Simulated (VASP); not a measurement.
**FeO: single point with PBEsol+D4**

FeO:

```
Fe O
1.0
     0.00000    2.19767    2.19767
     2.19767    0.00000    2.19767
     2.19767    2.19767    0.00000
Fe O
1 1
Cartesian
  0.0000 0.0000 0.0000
  2.1977 2.1977 2.1977
```

```yaml
Program: VASP 6.6.1
Task: single point
Functional: PBEsol
Dispersion: D4
Potentials_or_basis: VASP PAW PBE potentials, release 64 (Fe, O)
Cutoff: 520 eV
k_mesh: 11 × 11 × 11
Occupations: fermi-dirac, width 0.05 eV
Spin: collinear spin, ferromagnetic start
Starting_moments: "[3.0, 0.0] μB"
Dipole_correction: no
Further_INCAR_settings: ALGO = Normal; EDIFF = 1e-06; NBANDS = 18
```

```
Pressure                                              : -19.3 GPa
Band gap on the k mesh                                : zero (filled and empty bands overlap)
Net moment                                            : 4.00 μB per cell
Site moments                                          : Fe +3.62; O +0.29 μB
Valence electrons inside the program's atomic spheres : Fe 6.65; O 4.94
Dispersion energy per atom                            : -0.184 eV
```

Levels at points of the mesh, in eV from the Fermi level:
Spin up:
```csv
k point,band 6,band 7,band 8,band 9,band 10,band 11,band 12,band 13
"(0.00, 0.00, 0.00)",-3.65,-3.64,-3.64,-3.64,-0.32,15.02,16.39,16.39
```
Spin down:
| k point | band 2 | band 3 | band 4 | band 5 | band 6 | band 7 | band 8 | band 9 |
| --- | --- | --- | --- | --- | --- | --- | --- | --- |
| (0.00, 0.00, 0.00) | -3.07 | -3.07 | -3.07 | -0.67 | -0.67 | -0.67 | 0.14 | 0.14 |

Wall time 63 s on 1 thread of Intel Xeon 8259CL, on a shared host, peak memory 0.17 GiB.

Caveat: the cell stands under tension; the PAW data sets were made with another functional, which shifts forces and pressure a little; a cell with one magnetic atom can't hold antiferromagnetic order, which such compounds often take; semilocal functionals often make such compounds metallic where correlation or magnetic order opens a gap, which also shifts bond lengths. With open d or f shells a metallic result of PBEsol can be an artefact of self-interaction; +U or a hybrid may open a gap.
